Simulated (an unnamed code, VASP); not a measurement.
**Two plane-wave programs on ScAl3N3**

The input INCAR:

```
ALGO = Normal
EDIFF = 1E-7
EDIFFG = -0.08
ENCUT = 600
GGA = PE
GGA_COMPAT = F
IBRION = 2
ISIF = 3
ISMEAR = 0
LASPH = T
LCHARG = F
LREAL = F
LWAVE = F
NELM = 120
NELMIN = 4
NSW = 36
PREC = Accurate
SIGMA = 0.2
```

Contents of KPOINTS:

```
k-points
0
Gamma
  4 4 3
```

POSCAR

```
ScAl3N3
1.0
    4.6654773000      0.0000000000      0.0000000000
   -2.3327386500      4.0404218600      0.0000000000
    0.0000000000      0.0000000000      6.2825165800
Sc Al N
1 3 3
Direct
    0.0000000000      0.0000000000      0.5000000000
    0.5000000000      0.0000000000      0.0000000000
    0.0000000000      0.5000000000      0.0000000000
    0.5000000000      0.5000000000      0.0000000000
    0.3333333300      0.6666666700      0.5000000000
    0.6666666700      0.3333333300      0.5000000000
    0.0000000000      0.0000000000      0.0000000000
```

Input for the unnamed code:

```yaml
crystal:
  lattice:
    - [4.6654773, 0.0, 0.0]
    - [-2.33273865, 4.04042186, 0.0]
    - [0.0, 0.0, 6.28251658]
  atoms:
    - { symbol: Sc, position: [0.0, 0.0, 0.5] }
    - { symbol: Al, position: [0.5, 0.0, 0.0] }
    - { symbol: Al, position: [0.0, 0.5, 0.0] }
    - { symbol: Al, position: [0.5, 0.5, 0.0] }
    - { symbol: "N", position: [0.33333333, 0.66666667, 0.5] }
    - { symbol: "N", position: [0.66666667, 0.33333333, 0.5] }
    - { symbol: "N", position: [0.0, 0.0, 0.0] }
basis:
  ecutwfc: 420
kpoints:
  mp_grid: { grid: [4, 4, 3] }
hamiltonian:
  xc: pbe
scf:
  occupations: { method: gaussian, width: 0.2 }
  lower_state_search: "off"
output:
  forces: true
  stress: true
  eigenvalues: true
relax:
  adjacent_minimum: "off"
  f_tol: 0.08
  max_steps: 16
  cell: { stress_tol: 0.8 }
```

Alike in both runs: task relaxation of cell and atoms; functional PBE; k mesh 4 × 4 × 3; occupations gaussian, width 0.2 eV; no spin polarisation.

|  | VASP | unnamed code |
| --- | --- | --- |
| version | VASP 6.6.1 | unnamed code |
| potentials or method | VASP PAW PBE potentials, release 64 (Sc_sv, Al, N), cutoff 600 eV | scalar-relativistic, plane waves, PAW |
| valence electrons in the cell | 35 | 35 |

VASP gave:

```
gap on the k mesh at the Fermi level, each at its own relaxed structure (eV) : none
relaxed volume (Å³/atom)                                                     : 12.57
relaxed length of the cell vector where the two differ most in proportion (Å)              : 3.863
```

Which values does the unnamed code return?

gap on the k mesh at the Fermi level, each at its own relaxed structure (eV): none; relaxed volume (Å³/atom): 12.56; relaxed length of the cell vector where the two differ most in proportion (Å): 3.850.

A gap of «none» marks a metal or a gap that the smearing closes.

The k mesh is coarse, so the values compare programs but aren't converged. Noted on VASP's run: the volume moved by over 15 %.

Time and hardware:

- unnamed code: 29 s of wall time on 1 thread of an Arm Neoverse V1, started by `dft run input.yaml --threads 1 --pin off --max-ram 2560MiB --backend cpu --events-out ev --progress --plain --runs-dir out`.

Each run was timed once on a host shared with other jobs, which can slow it. The unnamed code's time covers its whole relaxation, of 14 steps. The unnamed code was a development build.
